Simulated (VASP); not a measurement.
Here is a VASP 6.6.1 calculation.

The input INCAR:

```
PREC     = Accurate       # precision mode
ENCUT    = 500            # plane-wave cutoff, eV
EDIFF    = 1E-6           # SCF threshold, eV
ISMEAR   = 0              # smearing method
SIGMA    = 0.02           # smearing width, eV
LREAL    = False          # projectors in reciprocal space
LASPH    = True           # aspherical terms in the spheres
NELM     = 120            # most SCF steps
ALGO     = Normal         # electronic algorithm
ISIF     = 2              # what is computed and relaxed
LWAVE    = False          # write WAVECAR
LCHARG   = False          # write CHGCAR
GGA      = PE             # functional
NBANDS   = 16             # bands
GGA_COMPAT= False
```

Contents of KPOINTS:

```
Automatic mesh
0
Gamma
  10 10 10
```

Contents of POSCAR:

```
ZnS
1.0
    0.0000000000      2.7218243403      2.7218243403
    2.7218243403      0.0000000000      2.7218243403
    2.7218243403      2.7218243403      0.0000000000
Zn S
1 1
Direct
    0.0000000000      0.0000000000      0.0000000000
    0.2500000000      0.2500000000      0.2500000000
```

Potentials or basis: VASP PAW PBE potentials, release 64 (Zn, S).

Run with:

```sh
$ cat potpaw_PBE.64/Zn/POTCAR potpaw_PBE.64/S/POTCAR > POTCAR
$ mpirun -np 1 vasp_std > vasp.out
```

What does it give for the band gap on the k mesh?

2.02 eV.

Predict the pressure.

0.1 GPa.

The PBE single point behind this (2 atoms in its input) needed 16 s on one MPI rank of Intel Xeon 8481C. The host was shared, so the time is rough.
